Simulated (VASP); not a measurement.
# SnS2 (g.a) in VASP: single point with PBEsol+D3(BJ)

Aim: the single point of SnS2 (g.a) with PBEsol+D3(BJ).

All numbers are computed with VASP 6.6.1; they aren't measurements. Logs are shortened: lines on timing, memory, paths and dates and some standing lists are left out, and cuts for length are marked.

**1. The cell of the first run**

The cell holds a slab with vacuum, 9 atoms: a = 6.385 Å, b = 6.385 Å, c = 21.160 Å, α = 90.00°, β = 90.00°, γ = 120.00°.

**2. Single point, PBEsol+D3(BJ)**

Input file INCAR:

```
SYSTEM = SnS2
PREC = Accurate
ENCUT = 400
EDIFF = 1E-6
ISMEAR = 0
SIGMA = 0.04
LREAL = .FALSE.
LASPH = .TRUE.
NELM = 120
ALGO = Normal
ISIF = 2
LWAVE = .FALSE.
LCHARG = .FALSE.
LDIPOL = .TRUE.
IDIPOL = 3
DIPOL = 0.5 0.5 0.423
GGA = PS
IVDW = 12
NBANDS = 49
GGA_COMPAT = .FALSE.
NELMDL = -8
```

Input file KPOINTS:

```
regular mesh
0
G
  6 6 1
  0 0 0
```

Input file POSCAR:

```
SnS2
1.0
    0.0000000000      6.3850346995      0.0000000000
   -5.5296022538     -3.1925173497      0.0000000000
    0.0000000000      0.0000000000     21.1600000000
S Sn
6 3
Direct
    0.6666670000      0.6666670000      0.3541219466
    0.3332554423      1.0008671899      0.3541226776
    0.9990517002      0.3332482640      0.3541217557
    0.3325745971      0.3340705597      0.4917893128
    1.0005524059      0.6673415683      0.4917885032
    0.6658523351      0.9993640793      0.4917885268
    0.3329925689      0.6669241663      0.4225298739
   -0.0003404253      0.0002602145      0.4228162918
    0.6663263072      0.3335932811      0.4229980584
```

Potentials or basis: VASP PAW PBE potentials, release 64 (S, Sn_d).

On the command line:

```bash
cat potpaw_PBE.64/S/POTCAR potpaw_PBE.64/Sn_d/POTCAR > POTCAR
mpirun -np 1 vasp_std > vasp.out
```

OUTCAR:

```text
SYSTEM = SnS2
   PREC = Accurate
   ENCUT = 400
   EDIFF = 1E-6
   ISMEAR = 0
   LREAL = .FALSE.
   LASPH = .TRUE.
   NELM = 120
   ISIF = 2
   GGA = PS
   IVDW = 12
   NELMDL = -8
 IVDW          = 12

 ion  position               nearest neighbor table
   1  0.667  0.667  0.354-   7 2.58   8 2.58   9 2.58
   2  0.333  0.001  0.354-   7 2.58   8 2.58   9 2.58
   3  0.999  0.333  0.354-   7 2.58   8 2.58   9 2.58
   4  0.333  0.334  0.492-   7 2.58   8 2.58   9 2.58
   5  0.001  0.667  0.492-   7 2.58   8 2.58   9 2.58
   6  0.666  0.999  0.492-   7 2.58   8 2.58   9 2.58
   7  0.333  0.667  0.423-   1 2.58   3 2.58   2 2.58   4 2.58   5 2.58   6 2.58   8 3.69   9 3.69
                             8 3.69   9 3.69   8 3.69   9 3.69
   8  1.000  0.000  0.423-   2 2.58   3 2.58   1 2.58   6 2.58   4 2.58   5 2.58   7 3.69   9 3.69
                             9 3.69   9 3.69   7 3.69   7 3.69
   9  0.666  0.334  0.423-   2 2.58   3 2.58   1 2.58   5 2.58   4 2.58   6 2.58   8 3.69   7 3.69
                             8 3.69   8 3.69   7 3.69   7 3.69

  LATTYP: Found a hexagonal cell.
 ALAT       =     6.3850346995
 C/A-ratio  =     3.3139992178

  Lattice vectors:

 A1 = (   0.0000000000,   6.3850346995,   0.0000000000)
 A2 = (  -5.5296022538,  -3.1925173497,   0.0000000000)
 A3 = (   0.0000000000,   0.0000000000,  21.1600000000)

Analysis of symmetry for initial positions (statically):
=====================================================================
 Subroutine PRICEL returns:
 Original cell was already a primitive cell.

 Routine SETGRP: Setting up the symmetry group for a
 hexagonal supercell.

 Subroutine GETGRP returns: Found  3 space group operations
 (whereof  1 operations were pure point group operations)
 out of a pool of 24 trial point group operations.

The static configuration has the point symmetry C_1 .
 The point group associated with its full space group is C_3 .

Analysis of symmetry for dynamics (positions and initial velocities):
=====================================================================
 Subroutine PRICEL returns:
 Original cell was already a primitive cell.

 Routine SETGRP: Setting up the symmetry group for a
 hexagonal supercell.

 Subroutine GETGRP returns: Found  3 space group operations
 (whereof  1 operations were pure point group operations)
 out of a pool of 24 trial point group operations.

The dynamic configuration has the point symmetry C_1 .
 The point group associated with its full space group is C_3 .

 Subroutine INISYM returns: Found  3 space group operations
 (whereof  1 operations are pure point group operations),
 and found     1 'primitive' translations

----------------------------------------------------------------------------------------

                                     Primitive cell

  volume of cell :     747.0898

  direct lattice vectors                    reciprocal lattice vectors
     0.000000000  6.385034700  0.000000000    -0.090422417  0.156616220  0.000000000
    -5.529602254 -3.192517350  0.000000000    -0.180844834  0.000000000  0.000000000
     0.000000000  0.000000000 21.160000000     0.000000000  0.000000000  0.047258979

  length of vectors
     6.385034700  6.385034699 21.160000000     0.180844834  0.180844834  0.047258979

  position of ions in fractional coordinates (direct lattice)
     0.666667000  0.666667000  0.354121947
     0.333255442  0.000867190  0.354122678
     0.999051700  0.333248264  0.354121756
     0.332574597  0.334070560  0.491789313
     0.000552406  0.667341568  0.491788503
     0.665852335  0.999364079  0.491788527
     0.332992569  0.666924166  0.422529874
     0.999659575  0.000260215  0.422816292
     0.666326307  0.333593281  0.422998058

  ion indices of the primitive-cell ions
   primitive index   ion index
                 1           1
                 2           2
                 3           3
                 4           4
                 5           5
                 6           6
                 7           7
                 8           8
                 9           9

----------------------------------------------------------------------------------------

 KPOINTS: regular mesh

Automatic generation of k-mesh.
 Grid dimensions read from file:
 generate k-points for:    6    6    1

 Generating k-lattice:

  Cartesian coordinates                     Fractional coordinates (reciprocal lattice)
    -0.015070403  0.026102703  0.000000000     0.166666667  0.000000000  0.000000000
    -0.030140806  0.000000000  0.000000000     0.000000000  0.166666667  0.000000000
     0.000000000  0.000000000  0.047258979     0.000000000  0.000000000  1.000000000

  Length of vectors
     0.030140806  0.030140806  0.047258979

  Shift w.r.t. Gamma in fractional coordinates (k-lattice)
     0.000000000  0.000000000  0.000000000

 Subroutine IBZKPT returns following result:
 ===========================================

 Found      8 irreducible k-points:

 Following reciprocal coordinates:
            Coordinates               Weight
  0.000000  0.000000  0.000000      1.000000
  0.166667  0.000000  0.000000      6.000000
  0.333333  0.000000  0.000000      6.000000
  0.500000 -0.000000  0.000000      3.000000
  0.166667  0.166667  0.000000      6.000000
  0.333333  0.166667  0.000000      6.000000
 -0.333333  0.500000  0.000000      6.000000
  0.333333  0.333333  0.000000      2.000000
   k-points           NKPTS =      8   k-points in BZ     NKDIM =      8   number of bands    NBANDS=     49
   number of dos      NEDOS =    301   number of ions     NIONS =      9
   total plane-waves  NPLWV = 246960
   dimension x,y,z NGX =    42 NGY =   42 NGZ =  140
   dimension x,y,z NGXF=    84 NGYF=   84 NGZF=  280
   ions per type =               6   3
   NGX,Y,Z   is equivalent  to a cutoff of  10.94, 10.94, 11.00 a.u.
   NGXF,Y,Z  is equivalent  to a cutoff of  21.87, 21.87, 22.00 a.u.
 SYSTEM =  SnS2
   PREC   = accura    normal or accurate (medium, high low for compatibility)
   ISTART =      0    job   : 0-new  1-cont  2-samecut
   ICHARG =      2    charge: 1-file 2-atom 10-const
   ISPIN  =      1    spin polarized calculation?
   LNONCOLLINEAR =      F non collinear calculations
   LSORBIT =      F    spin-orbit coupling
   LASPH  =      T    aspherical Exc in radial PAW
   ENCUT  =  400.0 eV  29.40 Ry    5.42 a.u.  10.41 10.41 34.51*2*pi/ulx,y,z
   NELM   =    120;   NELMIN=  2; NELMDL= -8     # of ELM steps
   EDIFF  = 0.1E-05   stopping-criterion for ELM
   LREAL  =      F    real-space projection
   EDIFFG = 0.1E-04   stopping-criterion for IOM
   NSW    =      0    number of steps for IOM
   IBRION =     -1    ionic relax: 0-MD 1-quasi-New 2-CG
   NFREE  =      0    steps in history (QN), initial steepest desc. (CG)
   ISIF   =      2    stress and relaxation
   ISYM   =      2    0-nonsym 1-usesym 2-fastsym
   POTIM  = 0.5000    time-step for ionic-motion
   TEBEG  =    0.0;   TEEND  =   0.0 temperature during run
   PSTRESS=    0.0 pullay stress
   NELECT =      78.0000    total number of electrons
   NUPDOWN=      -1.0000    fix difference up-down
   EMIN   =  10.00;   EMAX   =-10.00  energy-range for DOS
   EFERMI =   0.00;   METHOD = LEGACY
   ISMEAR =     0;   SIGMA  =   0.04  broadening in eV -4-tet -1-fermi 0-gaus
   EFERMI_NEDOS =   21; number of points for ismear=-14 and -15
   IALGO  =     38    algorithm
   IMIX   =      4    mixing-type and parameters
     AMIX     =   0.40;   BMIX     =  1.00
     AMIX_MAG =   1.60;   BMIX_MAG =  1.00
  volume/ion in A,a.u.               =      83.01       560.18
  Fermi-wavevector in a.u.,A,eV,Ry     =   0.770872  1.456736  8.085169  0.594243
  Thomas-Fermi vector in A             =   1.872169
   LORBIT       =      0    0 simple, 1 ext, 2 COOP (PROOUT), +10 PAW based schemes
   GGA     = PS    functional components
   LHFCALC =     F    Hartree Fock is set to
   AEXX    =    0.0000 exact exchange contribution
   IVDW    =    12    specifies the selected vdW correction
   LEPSILON=     F    determine dielectric tensor
   LRPA    =     F    only Hartree local field effects (RPA)
 non-spin polarized calculation
 Gauss-broadening in eV      SIGMA  =   0.04
  energy-cutoff  :      400.00
  volume of cell :      747.09
 maximum number of plane-waves:     13604
 NGX is ok and might be reduce to    42
   NGX = 21   NGY = 21   NGZ = 69

 dipolmoment           0.000000      0.000000     -0.000000 electrons x Angstroem

 number of electron      77.9999996 magnetization

 dipolmoment           0.000000      0.000000      0.003939 electrons x Angstroem

 Free energy of the ion-electron system (eV)
  ---------------------------------------------------
  ext. energy  EPLUGINS =         0.00000000
  ---------------------------------------------------
  free energy    TOTEN  =       -42.70082717 eV

  energy without entropy =      -42.70082717  energy(sigma->0) =      -42.70082717

 E-fermi :  -3.5654     XC(G=0):  -3.1423

 val. band max:       -3.7623958084   @ k =   0.1667   0.1667   0.0000
 cond. band min:      -2.1926555755   @ k =   0.5000  -0.0000   0.0000
 fundamental gap:      1.5697402329
 Fermi energy:        -3.5654112361

 k-point     1 :       0.0000    0.0000    0.0000
  band No.  band energies     occupation
      1     -24.4177      2.00000
      2     -24.4176      2.00000
      3     -24.4165      2.00000
      4     -24.4164      2.00000
      5     -24.3926      2.00000
      6     -24.3925      2.00000
[... 41 lines left out ...]
     48       2.5301      0.00000
     49       2.5309      0.00000
[... 362 lines left out ...]
     48       2.5143      0.00000
     49       2.8753      0.00000

------------------------ aborting loop because EDIFF is reached ----------------------------------------

 vacuum level on the upper side and lower side of the slab       (xc-potential included)        -0.152        -0.171

 Edisp (eV)   -1.58519

 E8    (eV) :    -1.0433

  FORCE on cell =-STRESS in cart. coord.  units (eV):
  Direction    XX          YY          ZZ          XY          YZ          ZX
  --------------------------------------------------------------------------------------
  -------------------------------------------------------------------------------------
  Total      -3.74136    -3.74136    -0.08144     0.00000     0.00000     0.00000
  in kB      -8.02356    -8.02356    -0.17465     0.00000     0.00000     0.00000
  external pressure =       -5.41 kB  Pullay stress =        0.00 kB

 VOLUME and BASIS-vectors are now :
 -----------------------------------------------------------------------------
  energy-cutoff  :      400.00
  volume of cell :      747.09
      direct lattice vectors                 reciprocal lattice vectors
     0.000000000  6.385034700  0.000000000    -0.090422417  0.156616220  0.000000000
    -5.529602254 -3.192517350  0.000000000    -0.180844834  0.000000000  0.000000000
     0.000000000  0.000000000 21.160000000     0.000000000  0.000000000  0.047258979

 POSITION                                       TOTAL-FORCE (eV/Angst)
 -----------------------------------------------------------------------------------
     -3.68640      2.12835      7.49322        -0.001989     -0.003610     -0.035732
     -0.00480      2.12508      7.49324         0.004121      0.000082     -0.035732
     -1.84273      5.31508      7.49322        -0.002132      0.003527     -0.035732
     -1.84728      1.05697     10.40626         0.008445      0.015741     -0.032591
     -3.69013     -2.12697     10.40624         0.009410     -0.015184     -0.032591
     -5.52609      1.06100     10.40625        -0.017854     -0.000557     -0.032591
     -3.68783     -0.00300      8.94073        -0.000000     -0.000000      0.068411
     -0.00144      6.38203      8.94679         0.000000      0.000000      0.066145
     -1.84464      3.18951      8.95064         0.000000      0.000000      0.070414
 -----------------------------------------------------------------------------------
    total drift:                               -0.014043      0.005665     -0.001111

  FREE ENERGIE OF THE ION-ELECTRON SYSTEM (eV)
  ---------------------------------------------------
  free  energy   TOTEN  =       -44.2860124574 eV

  energy  without entropy=      -44.2860124574  energy(sigma->0) =      -44.28601246

 vacuum level on the upper side and lower side of the slab         2.916         2.896
```

Wall time 5.6 min (1 thread of AMD EPYC 9R45 (Zen 5), shared host); peak memory 0.55 GiB.

Results:

- Free energy: -44.2860 eV
- Largest force: 0.070 eV/Å
- Band gap on the k mesh: 1.57 eV
- Dispersion energy per atom: -0.176 eV

Forces on the atoms (eV/Å):
```
S   -0.002 -0.004 -0.036
S    0.004  0.000 -0.036
S   -0.002  0.004 -0.036
S    0.008  0.016 -0.033
S    0.009 -0.015 -0.033
S   -0.018 -0.001 -0.033
Sn   0.000  0.000  0.068
Sn   0.000  0.000  0.066
Sn   0.000  0.000  0.070
```

Caveat: the PAW data sets were made with another functional, which shifts forces and pressure a little; spin-orbit coupling is left out, which moves the levels of the heavy elements.
